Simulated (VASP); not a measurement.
SnPb3Se4, 8 atoms in the cell. It takes space group P4/mmm (No. 123, tetragonal). The conventional cell has a = 4.236 Å, b = 4.236 Å, c = 11.981 Å, α = 90.00°, β = 90.00°, γ = 90.00°. Sn (site symmetry 4/mmm) has 6 Se at 2.95 to 3.00 Å within 3.9 Å. Pb (site symmetry 4mm) has 6 Se at 2.99 to 3.00 Å within 3.9 Å. Within 3.9 Å of Pb (site symmetry 4/mmm) lie 6 Se at 3.00 to 3.04 Å. Within 3.9 Å of Se (site symmetry 4/mmm) lie 2 Pb at 2.99 Å and 4 Sn at 3.00 Å. Within 3.9 Å of Se (site symmetry 4mm) lie 1 Sn at 2.95 Å and 5 Pb at 3.00 to 3.04 Å. Within 3.9 Å of Se (site symmetry 4/mmm) lie 6 Pb at 3.00 Å. 

| Property | Result |
| --- | --- |
| Program | VASP 6.6.1 |
| Task | single point |
| Functional | PBE |
| Potentials or basis | VASP PAW PBE potentials, release 64 (Sn_d, Pb_d, Se) |
| Cutoff | 520 eV |
| k mesh | 8 × 8 × 4 |
| Occupations | gaussian, width 0.1 eV |
| Spin | no spin polarisation |
| Dipole correction | no |
| Further INCAR settings | ALGO = Normal; EDIFF = 1e-07; NBANDS = 50 |

Potentials or basis: VASP PAW PBE potentials, release 64 (Sn_d, Pb_d, Se).

Run with:

```bash
$ cat potpaw_PBE.64/Sn_d/POTCAR potpaw_PBE.64/Pb_d/POTCAR potpaw_PBE.64/Se/POTCAR > POTCAR
$ mpirun -np 1 vasp_std > vasp.out
```

Hardware: 1 thread of Intel(R) Xeon(R) 6975P-C (Granite Rapids), with other jobs on the host.

Q: Estimate the wall time of this run.

A: Run time: 4.4 min on 1 thread of Intel(R) Xeon(R) 6975P-C (Granite Rapids), on a shared host, peak memory 0.55 GiB. Counts: scf iterations 15, k points 45.
